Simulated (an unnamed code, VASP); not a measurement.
**Two plane-wave programs on Ga3BAs2**

The input INCAR:

```
SYSTEM = Ga3BAs2
ALGO = Normal ; EDIFF = 1E-6
EDIFFG = -0.04 ; ENCUT = 600
GGA = PE ; IBRION = 2
ISIF = 3 ; ISMEAR = 0
LASPH = .True. ; LCHARG = .False.
LREAL = .False. ; LWAVE = .False.
NELM = 60 ; NSW = 90
PREC = Accurate ; SIGMA = 0.1
```

KPOINTS

```
k-points
0
Gamma
  4 4 4
  0 0 0
```

POSCAR

```
Ga3BAs2
1.0
   -2.6284216000      3.2555453700      3.4836617200
    2.6284216000     -3.2555453700      3.4836617200
    2.6284216000      3.2555453700     -3.4836617200
Ga B As
3 1 2
Direct
    0.7681473100      0.5000000000      0.2681473100
    0.2318526900      0.5000000000      0.7318526900
    0.0000000000      0.0000000000      0.0000000000
    0.5000000000      0.5000000000      0.0000000000
    0.2091743100      0.7091743100      0.5000000000
    0.7908256900      0.2908256900      0.5000000000
```

Input for the unnamed code:

```yaml
crystal:
  lattice:
    - [-2.6284216, 3.25554537, 3.48366172]
    - [2.6284216, -3.25554537, 3.48366172]
    - [2.6284216, 3.25554537, -3.48366172]
  atoms:
    - { symbol: Ga, position: [0.76814731, 0.5, 0.26814731] }
    - { symbol: Ga, position: [0.23185269, 0.5, 0.73185269] }
    - { symbol: Ga, position: [0.0, 0.0, 0.0] }
    - { symbol: B, position: [0.5, 0.5, 0.0] }
    - { symbol: As, position: [0.20917431, 0.70917431, 0.5] }
    - { symbol: As, position: [0.79082569, 0.29082569, 0.5] }
basis:
  ecutwfc: 420
kpoints:
  mp_grid: { grid: [4, 4, 4] }
hamiltonian:
  xc: pbe
scf:
  occupations: { method: gaussian, width: 0.1 }
  lower_state_search: "off"
output:
  forces: true
  stress: true
  eigenvalues: true
relax:
  adjacent_minimum: "off"
  f_tol: 0.04
  max_steps: 70
  cell: { stress_tol: 0.4 }
```

Alike in both runs: task relaxation of cell and atoms; functional PBE; k mesh 4 × 4 × 4; occupations gaussian, width 0.1 eV; no spin polarisation.

|  | VASP | unnamed code |
| --- | --- | --- |
| version | VASP 6.6.1 | unnamed code |
| potentials or method | VASP PAW PBE potentials, release 64 (Ga_d, B, As) | scalar-relativistic, plane waves, PAW |
| plane-wave cutoff (eV) | 600 | 420 |
| valence electrons in the cell | 52 | 72 |

```tsv
	VASP	unnamed code	unnamed code less VASP
gap on the k mesh at the Fermi level, each at its own relaxed structure (eV)	none	none	-
relaxed volume (Å³/atom)	17.95	17.91	-0.042
relaxed length of the cell vector where the two differ most in proportion (Å)	5.717	5.714	-0.0032
```

A gap of «none» marks a metal or a gap that the smearing closes. VASP's potentials hold 52 valence electrons a cell and the unnamed code's 72, so a difference there can come from the potentials and not from the codes.

The k mesh is coarse, so the values compare programs but aren't converged.

Time and hardware:

- unnamed code: 146 s of wall time on 1 thread of an Intel Xeon at 2.7 GHz, started by `dft run input.yaml --threads 1 --pin off --max-ram 2560MiB --backend cpu --events-out ev --progress --plain --runs-dir out`.

Each time is that of a single run on a host shared with other jobs, which can slow it. The unnamed code's time covers its whole relaxation, of 19 steps. The unnamed code was a development build.
